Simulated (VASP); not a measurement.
# Al15InN15 (a cell with a defect) in VASP: single point with PBE

Aim: the single point of Al15InN15 (a cell with a defect) with PBE.

All numbers are computed with VASP 6.6.1; they aren't measurements. Logs are shortened: lines on timing, memory, paths and dates and some standing lists are left out, and cuts for length are marked.

### 1 The cell of the first run

The cell holds a defect, 31 atoms: a = 6.260 Å, b = 6.260 Å, c = 10.035 Å, α = 90.00°, β = 90.00°, γ = 120.00°.

### 2 Single point, PBE

The input, INCAR:

```
PREC = Accurate
ENCUT = 520
EDIFF = 1E-6
ISMEAR = -1
SIGMA = 0.01
LREAL = Auto
LASPH = True
NELM = 120
ALGO = Normal
ISIF = 2
LWAVE = False
LCHARG = False
GGA = PE
NBANDS = 88
NELECT = 130.0
GGA_COMPAT = False
```

The input, KPOINTS:

```
regular mesh
0
Gamma
  1 1 1
```

The input, POSCAR:

```
Al15InN15
1.0
    6.2595139100      0.0000000600      0.0000000000
   -3.1297570100      5.4208980300      0.0000000000
    0.0000000000      0.0000000000     10.0348065900
Al In N
15 1 15
Direct
    0.3340262969      0.1658469181      0.2417537359
    0.3445092194      0.1553414249      0.7548797032
    0.1666871104      0.3331744249      0.9968296320
    0.3339912610      0.6677204051      0.2417752171
    0.1631030698      0.8313888318      0.4956449040
    0.3445018465      0.6889145290      0.7548855505
    0.1629706964      0.8313392988      0.9967691820
    0.8321579551      0.1658848541      0.2417768234
    0.6684512073      0.3367311212      0.4956433084
    0.8109379523      0.1553502669      0.7548854803
    0.6685147688      0.3368815937      0.9967697794
    0.8333764096      0.6664934018      0.2457089536
    0.6684026012      0.8314465336      0.4956267674
    0.8333054254      0.6665433733      0.7481488276
    0.6685032150      0.8313529872      0.9967938750
    0.1666741026      0.3331682084      0.5339404174
    0.1667143008      0.3331513813      0.1880537994
    0.3328485461      0.1670081441      0.9404713032
    0.3420807122      0.1577674053      0.4309825920
    0.3419974323      0.6838342380      0.4309929343
    0.1657005681      0.8326603488      0.1871228364
    0.3328271412      0.6655071557      0.9404831658
    0.1645834252      0.8321639798      0.6877882865
    0.8160307936      0.1578606064      0.4309935519
    0.6672034028      0.3341628074      0.1871237389
    0.8343566249      0.1670333987      0.9404831028
    0.6676859180      0.3352662510      0.6877879384
    0.8333160673      0.6665233541      0.4395652778
    0.6671835451      0.8326809807      0.1871490264
    0.8333235510      0.6665320053      0.9380038232
    0.6676805758      0.8321712291      0.6877874934
```

Potentials or basis: VASP PAW PBE potentials, release 64 (Al, In_d, N).

On the command line:

```sh
$ cat potpaw_PBE.64/Al/POTCAR potpaw_PBE.64/In_d/POTCAR potpaw_PBE.64/N/POTCAR > POTCAR
$ mpirun -np 1 vasp_gam > vasp.out
```

OUTCAR:

```text
PREC = Accurate
   ENCUT = 520
   EDIFF = 1E-6
   ISMEAR = -1
   LREAL = Auto
   LASPH = True
   NELM = 120
   ISIF = 2
   GGA = PE
   NELECT = 130.0

 ion  position               nearest neighbor table
   1  0.334  0.166  0.242-  25 1.89  21 1.89  17 1.89  19 1.90   3 3.05  11 3.05   7 3.05   4 3.12
                             8 3.12   9 3.13   5 3.13  12 3.13  12 3.13   8 3.14   4 3.14  16 3.45
   2  0.345  0.155  0.755-  18 1.87  27 1.88  23 1.88   6 2.92  10 2.92  16 2.94   7 3.00  11 3.00
                             3 3.10  14 3.13  14 3.13   9 3.14   5 3.14  10 3.34   6 3.34
   3  0.167  0.333  0.997-  26 1.89  22 1.89  18 1.89  17 1.92   8 3.05   4 3.05   1 3.05   2 3.10
                             6 3.10  10 3.10  11 3.13   7 3.13  15 3.13  15 3.13   7 3.13  11 3.13
   4  0.334  0.668  0.242-  29 1.89  21 1.89  17 1.89  20 1.90   3 3.05  15 3.05   7 3.06   1 3.12
                             8 3.12  13 3.13   5 3.13  12 3.13  12 3.13   8 3.14   1 3.14  16 3.45
   5  0.163  0.831  0.496-  28 1.87  19 1.89  20 1.89  23 1.93  12 3.08   9 3.10  13 3.10  14 3.10
                             1 3.13   4 3.13   6 3.14   2 3.14  16 3.15  16 3.15  13 3.16   9 3.16
   6  0.345  0.689  0.755-  22 1.87  23 1.88  31 1.88   2 2.92  10 2.92  16 2.94   7 3.00  15 3.00
                             3 3.10  14 3.13  14 3.13   5 3.14  13 3.14  10 3.34   2 3.34
   7  0.163  0.831  0.997-  30 1.88  18 1.91  22 1.91  21 1.91   6 3.00   2 3.00   1 3.05   4 3.06
                            14 3.07  12 3.07  11 3.10  15 3.10   3 3.13   3 3.13  15 3.16  11 3.16
   8  0.832  0.166  0.242-  29 1.89  25 1.89  17 1.89  24 1.90   3 3.05  15 3.05  11 3.06   1 3.12
                             4 3.12  13 3.13   9 3.13  12 3.13  12 3.13   4 3.14   1 3.14  16 3.45
   9  0.668  0.337  0.496-  28 1.87  19 1.89  24 1.89  27 1.93  12 3.08   5 3.10  13 3.10  14 3.10
[... 16 lines left out ...]
  18  0.333  0.167  0.940-   2 1.87   3 1.89  11 1.91   7 1.91
  19  0.342  0.158  0.431-   9 1.89   5 1.89   1 1.90  16 2.16
  20  0.342  0.684  0.431-  13 1.89   5 1.89   4 1.90  16 2.16
  21  0.166  0.833  0.187-   1 1.89   4 1.89  12 1.89   7 1.91
  22  0.333  0.666  0.940-   6 1.87   3 1.89   7 1.91  15 1.91
  23  0.165  0.832  0.688-   6 1.88   2 1.88  14 1.90   5 1.93
  24  0.816  0.158  0.431-  13 1.89   9 1.89   8 1.90  16 2.16
  25  0.667  0.334  0.187-   1 1.89   8 1.89  12 1.90  11 1.91
  26  0.834  0.167  0.940-  10 1.87   3 1.89  11 1.91  15 1.91
  27  0.668  0.335  0.688-  10 1.88   2 1.88  14 1.90   9 1.93
  28  0.833  0.667  0.440-   5 1.87   9 1.87  13 1.87  12 1.95
  29  0.667  0.833  0.187-   4 1.89   8 1.89  12 1.90  15 1.91
  30  0.833  0.667  0.938-   7 1.88  11 1.88  15 1.88  14 1.91
  31  0.668  0.832  0.688-   6 1.88  10 1.88  14 1.90  13 1.93

  LATTYP: Found a hexagonal cell.
 ALAT       =     6.2595139100
 C/A-ratio  =     1.6031287308

  Lattice vectors:

 A1 = (   6.2595139100,   0.0000000600,   0.0000000000)
 A2 = (  -3.1297570100,   5.4208980300,   0.0000000000)
 A3 = (   0.0000000000,   0.0000000000,  10.0348065900)

Analysis of symmetry for initial positions (statically):
[... 175 lines left out ...]
   EFERMI_NEDOS =   21; number of points for ismear=-14 and -15
   IALGO  =     38    algorithm
   IMIX   =      4    mixing-type and parameters
     AMIX     =   0.40;   BMIX     =  1.00
     AMIX_MAG =   1.60;   BMIX_MAG =  1.00
  volume/ion in A,a.u.               =      10.98        74.12
  Fermi-wavevector in a.u.,A,eV,Ry     =   1.187633  2.244301 19.190645  1.410473
  Thomas-Fermi vector in A             =   2.323780
   LORBIT       =      0    0 simple, 1 ext, 2 COOP (PROOUT), +10 PAW based schemes
   GGA     = PE    functional components
   LHFCALC =     F    Hartree Fock is set to
   AEXX    =    0.0000 exact exchange contribution
   IVDW    =     0    specifies the selected vdW correction
   LEPSILON=     F    determine dielectric tensor
   LRPA    =     F    only Hartree local field effects (RPA)
 non-spin polarized calculation
  energy-cutoff  :      520.00
  volume of cell :      340.50
 maximum number of plane-waves:      4582
 NGX is ok and might be reduce to    48
   NGX = 23   NGY = 23   NGZ = 37

 number of electron     130.0000000 magnetization

 Free energy of the ion-electron system (eV)
  ---------------------------------------------------
  ext. energy  EPLUGINS =         0.00000000
  ---------------------------------------------------
  free energy    TOTEN  =      -234.75412981 eV

  energy without entropy =     -234.72620179  energy(sigma->0) =     -234.74016580

 E-fermi :   6.0512     XC(G=0): -10.6905

 val. band max:        6.0510888482   @ k =   0.0000   0.0000   0.0000
 cond. band min:       6.0513334379   @ k =   0.0000   0.0000   0.0000
 fundamental gap:      0.0002445897
 Fermi energy:         6.0512377545

 k-point     1 :       0.0000    0.0000    0.0000
  band No.  band energies     occupation
      1      -8.8389      2.00000
      2      -8.0570      2.00000
      3      -7.9619      2.00000
      4      -7.8951      2.00000
      5      -7.8943      2.00000
      6      -7.0749      2.00000
[... 69 lines left out ...]
     76      11.9443      0.00000
     77      12.1719      0.00000
 [bands above 77 left out]

------------------------ aborting loop because EDIFF is reached ----------------------------------------

  FORCE on cell =-STRESS in cart. coord.  units (eV):
  Direction    XX          YY          ZZ          XY          YZ          ZX
  --------------------------------------------------------------------------------------
  -------------------------------------------------------------------------------------
  Total      -14.6745357    -14.6472653    -33.8743655      0.0328875     -0.0042341     -0.0054527
  in kB      -69.0484758    -68.9201595   -159.3899358      0.1547466     -0.0199229     -0.0256568
  external PRESSURE =     -99.1195237 kB  Pullay stress =       0.0000000 kB

 VOLUME and BASIS-vectors are now :
 -----------------------------------------------------------------------------
  energy-cutoff  :      520.00
  volume of cell :      340.50
      direct lattice vectors                 reciprocal lattice vectors
     6.259513910  0.000000060  0.000000000     0.159756813  0.092235641  0.000000000
    -3.129757010  5.420898030  0.000000000    -0.000000002  0.184471279  0.000000000
     0.000000000  0.000000000 10.034806590     0.000000000  0.000000000  0.099653141

 POSITION                                       TOTAL-FORCE (eV/Angst)
 -----------------------------------------------------------------------------------
      1.57178      0.89904      2.42595        -0.003322      0.002023      0.001828
      1.67028      0.84209      7.57507         0.008061     -0.004005      0.005711
      0.00063      1.80610     10.00299        -0.000221     -0.001072     -0.002626
      0.00082      3.61964      2.42617        -0.000120     -0.001635      0.001370
     -1.58110      4.50687      4.97370         0.000535     -0.000535     -0.006424
      0.00028      3.73454      7.57513         0.001402      0.008984      0.007600
[... 23 lines left out ...]
      3.13012      3.61320      9.41269        -0.000071     -0.000137     -0.004079
      1.57486      4.51112      6.90181         0.009762     -0.005434     -0.008454
 -----------------------------------------------------------------------------------
    total drift:                                0.003751     -0.005008      0.023465

  FREE ENERGIE OF THE ION-ELECTRON SYSTEM (eV)
  ---------------------------------------------------
  free  energy   TOTEN  =      -234.7541298117 eV

  energy  without entropy=     -234.7262017943  energy(sigma->0) =     -234.74016580
```

Wall time 73 s (1 thread of Intel Xeon 8481C, shared host); peak memory 0.42 GiB.

Results:

```yaml
Free_energy: -234.7541 eV
Largest_force: 0.025 eV/Å
```

Forces on the atoms (eV/Å):
```
Al  -0.003  0.002  0.002
Al   0.008 -0.004  0.006
Al   0.000 -0.001 -0.003
Al   0.000 -0.002  0.001
Al   0.001 -0.001 -0.006
Al   0.001  0.009  0.008
Al  -0.002 -0.002 -0.001
Al   0.002  0.001  0.002
Al   0.001 -0.002 -0.007
Al  -0.007 -0.005  0.007
Al   0.001  0.003 -0.001
Al  -0.002  0.001 -0.007
Al   0.000  0.001 -0.006
Al   0.001 -0.001 -0.006
Al   0.001 -0.001 -0.003
In   0.000 -0.003  0.024
N    0.001  0.000  0.002
N   -0.002  0.001  0.002
N    0.011 -0.005  0.000
N    0.000  0.016  0.001
N    0.002  0.000  0.001
N    0.000 -0.001  0.001
N   -0.011 -0.007 -0.007
N   -0.013 -0.007  0.002
N    0.002 -0.001  0.001
N    0.001  0.000  0.001
N    0.000  0.013 -0.007
N   -0.001  0.001  0.005
N    0.000  0.000  0.000
N    0.000  0.000 -0.004
N    0.010 -0.005 -0.008
```

Caveat: the k points lie up to 1.16 Å⁻¹ apart, too coarse for converged energies, forces and pressures; the cell carries a net charge on a neutralising background, which shifts energy and pressure; the cell is charged against a uniform background, so pressure and absolute levels hang on convention; spin-orbit coupling is left out, which moves the levels of the heavy elements.
